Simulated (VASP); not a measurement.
# AlP: relaxation of cell and atoms with PBEsol

The system is AlP.

```xyz
2
Lattice="0.0000 2.7255 2.7255 2.7255 0.0000 2.7255 2.7255 2.7255 0.0000" Properties=species:S:1:pos:R:3 pbc="T T T"
P     4.0882    4.0882    4.0882
Al    0.0000    0.0000    0.0000
```

```yaml
Program: VASP 6.6.1
Task: relaxation of cell and atoms
Functional: PBEsol
Potentials_or_basis: VASP PAW PBE potentials, release 64 (P, Al)
Cutoff: 500 eV
k_mesh: 8 × 8 × 8
Occupations: fermi-dirac, width 0.05 eV
Spin: no spin polarisation
Dipole_correction: no
Further_INCAR_settings: ALGO = Normal; EDIFF = 1e-07; IBRION = 2; EDIFFG = -0.005; NSW = 80; ISIF = 3
```

| Quantity | Value |
| --- | --- |
| Relaxed volume | 20.47 Å³/atom |
| Relaxed cell | a = 3.869 Å, b = 3.869 Å, c = 3.869 Å, α = 60.00°, β = 60.00°, γ = 60.00° |
| Space group after relaxing (to 0.05 Å) | F-43m (No. 216) |
| Energy gained by relaxing | 0.7 meV/atom |
| Ionic steps | 3 |
| Pressure after relaxing | 0.0 GPa |
| Band gap on the k mesh | 1.45 eV, indirect (least direct gap 3.15 eV) |

Step by step:
| step | energy change (eV) | largest force (eV/Å) | pressure (GPa) | volume (Å³) |
| --- | --- | --- | --- | --- |
| 1 | 0.0000 | 0.0000 | 0.99 | 40.49 |
| 2 | -0.0008 | 0.0000 | -0.59 | 41.23 |
| 3 | -0.0014 | 0.0000 | 0.00 | 40.94 |

Final structure:
```yaml
crystal:
  lattice:
    - [0.00000, 2.73558, 2.73558]
    - [2.73558, 0.00000, 2.73558]
    - [2.73558, 2.73558, 0.00000]
  atoms:
    - { symbol: P, position: [0.75000, 0.75000, 0.75000] }
    - { symbol: Al, position: [0.00000, 0.00000, 0.00000] }
```

Levels at points of the mesh, in eV from the valence-band top:
```tsv
k point	band 1	band 2	band 3	band 4	band 5	band 6	band 7	band 8
(0.00, 0.00, 0.00)	-11.49	0.00	0.00	0.00	3.15	4.50	4.50	4.50
(0.50, 0.00, 0.00)	-9.81	-5.55	-0.76	-0.76	2.71	4.75	4.75	8.06
(0.50, 0.50, 0.00)	-9.15	-5.32	-2.11	-2.11	1.45	2.37	10.94	10.94
```

Run time: 10 s on 1 thread of AMD EPYC 9R45 96-Core Processor (Zen 5) (shared host), peak memory 0.12 GiB.

Caveat: the PAW data sets were made with another functional, which shifts forces and pressure a little. Zero-point motion and thermal expansion aren't in these numbers.
